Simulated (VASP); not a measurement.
A run of VASP 6.6.1 is set up as follows.

File INCAR:

```
ALGO = Fast
EDIFF = 1E-6
ENCUT = 520
GGA = PE
ISIF = 2
ISMEAR = 0
LASPH = T
LCHARG = F
LREAL = F
LWAVE = F
NBANDS = 27
NELM = 100
PREC = Accurate
SIGMA = 0.1
```

Contents of KPOINTS:

```
k-points
0
Gamma
  4 4 4
```

POSCAR

```
Sc3As
1.0
   -2.7215713800      2.7215713800      2.7215713800
    2.7215713800     -2.7215713800      2.7215713800
    2.7215713800      2.7215713800     -2.7215713800
Sc As
3 1
Direct
    0.0000000000      0.5000000000      0.5000000000
    0.5000000000      0.0000000000      0.5000000000
    0.5000000000      0.5000000000      0.0000000000
    0.0000000000      0.0000000000      0.0000000000
```

Potentials or basis: VASP PAW PBE potentials, release 64 (Sc_sv, As).

Command:

```bash
$ cat potpaw_PBE.64/Sc_sv/POTCAR potpaw_PBE.64/As/POTCAR > POTCAR
$ mpirun -np 1 vasp_std > vasp.out
```

(1) Estimate the pressure.

(2) What does it give for the band gap on the k mesh?

Answers

(1) 10.3 GPa.

(2) zero (bands 19 and 20 overlap by 1.94 eV).

Caveat: the k points lie up to 0.41 Å⁻¹ apart, too coarse for converged energies and pressures of a metal.

Cost: the PBE single point behind this (4 atoms in its input) took 18 s of wall time on one MPI rank of Intel Xeon Platinum 8488C (Sapphire Rapids). The host was shared with other jobs, which can slow a run.
